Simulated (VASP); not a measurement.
Input of a VASP 6.6.1 run:

INCAR

```
SYSTEM = C
PREC     = Accurate       ! precision mode
ENCUT    = 520            ! plane-wave cutoff, eV
EDIFF    = 1E-6           ! SCF threshold, eV
ISMEAR   = 0              ! smearing method
SIGMA    = 0.1            ! smearing width, eV
LREAL    = .False.        ! projectors in reciprocal space
LASPH    = .True.         ! aspherical terms in the spheres
NELM     = 100            ! most SCF steps
ALGO     = Normal         ! electronic algorithm
ISIF     = 2              ! what is computed and relaxed
LWAVE    = .False.        ! write WAVECAR
LCHARG   = .False.        ! write CHGCAR
GGA      = PE             ! functional
NBANDS   = 8              ! bands
```

The input KPOINTS:

```
Automatic mesh
0
Gamma
  18 18 42
  0 0 0
```

POSCAR

```
C
1.0
    4.3715803844      0.0000000000      0.0000000000
   -2.1857901922      3.7858996676      0.0000000000
    0.0000000000      0.0000000000      1.2822980788
C
1
Direct
    0.0000000000      0.0000000000      0.0000000000
```

Potentials or basis: VASP PAW PBE potentials, release 64 (C).

Command:

```console
$ cat potpaw_PBE.64/C/POTCAR > POTCAR
$ mpirun -np 1 vasp_std > vasp.out
```

(1) What does it give for the pressure?

(2) Estimate the band gap on the k mesh.

## Answers

(1) -0.1 GPa.

(2) zero (bands 2 and 3 overlap by 14.57 eV).

The PBE single point behind this took 60 s of wall time on one MPI rank of AMD EPYC 9R45 (Zen 5). The host was shared with other jobs, which can slow a run.
